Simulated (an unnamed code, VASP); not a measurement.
Two plane-wave programs on SrMg

```
Sr Mg
1.0
     3.46283    0.00000    0.00000
     0.00000    3.46283    0.00000
     0.00000    0.00000    3.46283
Sr Mg
1 1
Cartesian
  1.7314 1.7314 1.7314
  0.0000 0.0000 0.0000
```

Change from the starting cell: volume scaled by 0.7, PAW files.

Alike in both runs: task electric field gradients; functional LDA; k mesh 9 × 9 × 9; occupations fermi-dirac, width 0.05 eV; no spin polarisation.

|  | VASP | unnamed code |
| --- | --- | --- |
| version | VASP 6.6.1 | unnamed code |
| potentials or method | VASP PAW LDA potentials, release 64 (Sr_sv, Mg) | PAW with the unnamed code's default frozen-core files, scalar-relativistic |
| plane-wave cutoff (eV) | 520 | 420 |
| valence electrons in the cell | 12 | 20 |

|  | VASP | unnamed code | unnamed code less VASP |
| --- | --- | --- | --- |
| pressure (GPa) | 25.9 | 25.8 | -0.02 |

LDA's correlation is that of Perdew and Zunger in VASP and of Perdew and Wang (1992) in the unnamed code. VASP's potentials hold 12 valence electrons a cell and the unnamed code's 20, so a difference there can come from the potentials and not from the codes.

How long it took:

|  | VASP | unnamed code |
| --- | --- | --- |
| wall time | not given | 2.4 s |
| run on | 1 core | 1 thread |
| processor | Intel Xeon 8259CL | Arm Neoverse V2 |
| launch command | `mpirun -np 1 vasp_std > vasp.out` | `dft run input.yaml --threads 1 --pin off --max-ram 2048MiB --backend cpu --events-out ev --progress --plain --runs-dir out` |

Each time is that of a single run on a shared host, so it is rough. A run may also have computed things that aren't shown. The unnamed code was a development build.
